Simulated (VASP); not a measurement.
# TiO (F-43m) in VASP: single point with PBE+U

Aim: the single point of TiO with PBE+U.

Program: VASP 6.6.1. These are calculated values, not measurements. Logs are shortened: lines on timing, memory, paths and dates and some standing lists are left out, and cuts for length are marked.

## (1) The cell of the first run

Symmetry: F-43m, No. 216, cubic system. Conventional cell: a = 4.775 Å, b = 4.775 Å, c = 4.775 Å, α = 90.00°, β = 90.00°, γ = 90.00°. Within 2.7 Å of Ti (site symmetry -43m) lie 4 O at 2.07 Å. Within 2.7 Å of O (site symmetry -43m) lie 4 Ti at 2.07 Å.

## (2) Single point, PBE+U, collinear spin (13.61 Å³/atom)

The input, INCAR:

```
SYSTEM = TiO
ALGO = Normal ; EDIFF = 1E-6
ENCUT = 600 ; GGA = PE
GGA_COMPAT = .FALSE. ; ISIF = 2
ISMEAR = 0 ; ISPIN = 2
LASPH = .TRUE. ; LCHARG = .TRUE.
LDAU = .TRUE. ; LDAUJ = 0 0
LDAUL = 2 -1 ; LDAUPRINT = 1
LDAUTYPE = 2 ; LDAUU = 3 0
LELF = .TRUE. ; LMAXMIX = 4
LORBIT = 11 ; LREAL = .FALSE.
LVHAR = .TRUE. ; LWAVE = .FALSE.
MAGMOM = 1.2 0.04 ; NBANDS = 20
NELM = 200 ; PREC = Accurate
SIGMA = 0.05
```

The input, KPOINTS:

```
k-points
0
G
  10 10 10
  0 0 0
```

The input, POSCAR:

```
TiO
1.0
    0.0000000000      2.3874375799      2.3874375799
    2.3874375799      0.0000000000      2.3874375799
    2.3874375799      2.3874375799      0.0000000000
Ti O
1 1
Direct
    0.0000000000      0.0000000000      0.0000000000
    0.2500000000      0.2500000000      0.2500000000
```

Potentials or basis: VASP PAW PBE potentials, release 64 (Ti_sv, O).

Started as:

```console
$ cat potpaw_PBE.64/Ti_sv/POTCAR potpaw_PBE.64/O/POTCAR > POTCAR
$ mpirun -np 1 vasp_std > vasp.out
```

OUTCAR:

```text
SYSTEM = TiO
   EDIFF = 1E-6
   ENCUT = 600
   GGA = PE
   ISIF = 2
   ISMEAR = 0
   ISPIN = 2
   LASPH = .TRUE.
   LORBIT = 11
   LREAL = .FALSE.
   NELM = 200
   PREC = Accurate

 ion  position               nearest neighbor table
   1  0.000  0.000  0.000-   2 2.07   2 2.07   2 2.07   2 2.07
   2  0.250  0.250  0.250-   1 2.07   1 2.07   1 2.07   1 2.07

  LATTYP: Found a face centered cubic cell.
 ALAT       =     4.7748751598

  Lattice vectors:

 A1 = (   0.0000000000,   2.3874375799,   2.3874375799)
 A2 = (   2.3874375799,   0.0000000000,   2.3874375799)
 A3 = (   2.3874375799,   2.3874375799,   0.0000000000)

Analysis of symmetry for initial positions (statically):
=====================================================================
 Subroutine PRICEL returns:
 Original cell was already a primitive cell.

 Routine SETGRP: Setting up the symmetry group for a
 face centered cubic supercell.

 Subroutine GETGRP returns: Found 24 space group operations
 (whereof 24 operations were pure point group operations)
 out of a pool of 48 trial point group operations.

The static configuration has the point symmetry T_d .

Analysis of symmetry for dynamics (positions and initial velocities):
=====================================================================
 Subroutine PRICEL returns:
 Original cell was already a primitive cell.

 Routine SETGRP: Setting up the symmetry group for a
 face centered cubic supercell.

 Subroutine GETGRP returns: Found 24 space group operations
 (whereof 24 operations were pure point group operations)
 out of a pool of 48 trial point group operations.

The dynamic configuration has the point symmetry T_d .

Analysis of structural, dynamic, and magnetic symmetry:
=====================================================================
 Subroutine PRICEL returns:
 Original cell was already a primitive cell.

[... 168 lines left out ...]
  0.0000 -0.0000 -0.0000  0.2437  0.0000
 -0.0000  0.0000  0.0000  0.0000  0.1451

 occupancies and eigenvectors

  o =  0.0586  v =  0.0000 -0.0000  0.9972 -0.0000  0.0747  0.0000  0.0000  0.0000  0.0000  0.0000      0.0000  0.0000  0.0000  0.0000  0.0000  0.0000  0.0000  0.0000  0.0000  0.0000
  o =  0.0586  v =  0.0000 -0.0000  0.0747  0.0000 -0.9972  0.0000  0.0000  0.0000  0.0000  0.0000      0.0000  0.0000  0.0000  0.0000  0.0000  0.0000  0.0000  0.0000  0.0000  0.0000
  o =  0.1451  v =  0.0000  0.0000  0.0000  0.0000  0.0000  0.0000 -0.0000  0.9927 -0.0000 -0.1209      0.0000  0.0000  0.0000  0.0000  0.0000  0.0000  0.0000  0.0000  0.0000  0.0000
  o =  0.1451  v =  0.0000  0.0000  0.0000  0.0000  0.0000  0.0000  0.0000 -0.1209  0.0000 -0.9927      0.0000  0.0000  0.0000  0.0000  0.0000  0.0000  0.0000  0.0000  0.0000  0.0000
  o =  0.2141  v =  1.0000  0.0000  0.0000  0.0000  0.0000  0.0000  0.0000  0.0000  0.0000  0.0000      0.0000  0.0000  0.0000  0.0000  0.0000  0.0000  0.0000  0.0000  0.0000  0.0000
  o =  0.2141  v =  0.0000 -0.0656  0.0000  0.9978  0.0000  0.0000  0.0000  0.0000  0.0000  0.0000      0.0000  0.0000  0.0000  0.0000  0.0000  0.0000  0.0000  0.0000  0.0000  0.0000
  o =  0.2141  v =  0.0000 -0.9978  0.0000 -0.0656  0.0000  0.0000  0.0000  0.0000  0.0000  0.0000      0.0000  0.0000  0.0000  0.0000  0.0000  0.0000  0.0000  0.0000  0.0000  0.0000
  o =  0.2437  v =  0.0000  0.0000  0.0000  0.0000  0.0000  1.0000  0.0000  0.0000  0.0000  0.0000      0.0000  0.0000  0.0000  0.0000  0.0000  0.0000  0.0000  0.0000  0.0000  0.0000
  o =  0.2437  v =  0.0000  0.0000  0.0000  0.0000  0.0000  0.0000 -0.9612 -0.0000 -0.2760 -0.0000      0.0000  0.0000  0.0000  0.0000  0.0000  0.0000  0.0000  0.0000  0.0000  0.0000
  o =  0.2437  v =  0.0000  0.0000  0.0000  0.0000  0.0000  0.0000  0.2760 -0.0000 -0.9612 -0.0000      0.0000  0.0000  0.0000  0.0000  0.0000  0.0000  0.0000  0.0000  0.0000  0.0000

 number of electron      18.0000000 magnetization      -0.2919362

 Free energy of the ion-electron system (eV)
  ---------------------------------------------------
  ext. energy  EPLUGINS =         0.00000000
  ---------------------------------------------------
  free energy    TOTEN  =       -14.86717066 eV

  energy without entropy =      -14.86381098  energy(sigma->0) =      -14.86549082

 E-fermi :   7.9503     XC(G=0): -10.8963

 val. band max:        7.9428725278   @ k =  -0.3000   0.3000   0.1000
 cond. band min:       7.9590823371   @ k =  -0.2000   0.1000   0.0000
 fundamental gap:      0.0162098093
 Fermi energy:         7.9502615638

 spin component 1

 k-point     1 :       0.0000    0.0000    0.0000
  band No.  band energies     occupation
      1     -50.9961      1.00000
      2     -27.1369      1.00000
      3     -27.1369      1.00000
      4     -27.1369      1.00000
      5     -13.0450      1.00000
      6       1.2103      1.00000
[... 1097 lines left out ...]
     19      27.2855      0.00000
     20      27.7978      0.00000

 [... further k-points ...]
[... 5 lines left out ...]
  --------------------------------------------------------------------------------------
  -------------------------------------------------------------------------------------
  Total       -1.3517488     -1.3517488     -1.3517488     -0.0000000     -0.0000000      0.0000000
  in kB      -79.5757035    -79.5757035    -79.5757035     -0.0000000     -0.0000000      0.0000000
  external PRESSURE =     -79.5757035 kB  Pullay stress =       0.0000000 kB

 VOLUME and BASIS-vectors are now :
 -----------------------------------------------------------------------------
  energy-cutoff  :      600.00
  volume of cell :       27.22
      direct lattice vectors                 reciprocal lattice vectors
     0.000000000  2.387437580  2.387437580    -0.209429559  0.209429559  0.209429559
     2.387437580  0.000000000  2.387437580     0.209429559 -0.209429559  0.209429559
     2.387437580  2.387437580  0.000000000     0.209429559  0.209429559 -0.209429559

 POSITION                                       TOTAL-FORCE (eV/Angst)
 -----------------------------------------------------------------------------------
      0.00000      0.00000      0.00000         0.000000      0.000000      0.000000
      1.19372      1.19372      1.19372        -0.000000     -0.000000     -0.000000
 -----------------------------------------------------------------------------------
    total drift:                                0.000000      0.000000      0.000000

  FREE ENERGIE OF THE ION-ELECTRON SYSTEM (eV)
  ---------------------------------------------------
  free  energy   TOTEN  =       -14.8671706636 eV

  energy  without entropy=      -14.8638109751  energy(sigma->0) =      -14.86549082

 total charge

# of ion       s       p       d       tot
------------------------------------------
    1        2.158   6.146   1.759  10.064
    2        1.562   3.470   0.000   5.032
--------------------------------------------------
tot          3.720   9.616   1.759  15.096

 magnetization (x)

# of ion       s       p       d       tot
------------------------------------------
    1       -0.002  -0.000  -0.260  -0.262
    2        0.001   0.015   0.000   0.016
--------------------------------------------------
tot         -0.001   0.015  -0.260  -0.246
```

Wall time 64 s (1 thread of Intel Xeon 8481C, shared host); peak memory 0.2 GiB.

What came out:

* Free energy: -14.8672 eV
* Pressure: -8.0 GPa
* Net moment: -0.29 μB per cell
* Site moments: Ti -0.26; O +0.02 μB
* Valence electrons inside the program's atomic spheres: Ti 10.06; O 5.03

Eigenvalues of the final occupation matrices:
```tsv
site	spin	trace	eigenvalues
site 1 d	1	0.76	0.06 0.06 0.21 0.21 0.21
site 1 d	2	1.02	0.15 0.15 0.24 0.24 0.24
```

Caveat: the cell stands under tension; a moment this small can come from the mesh or the smearing.
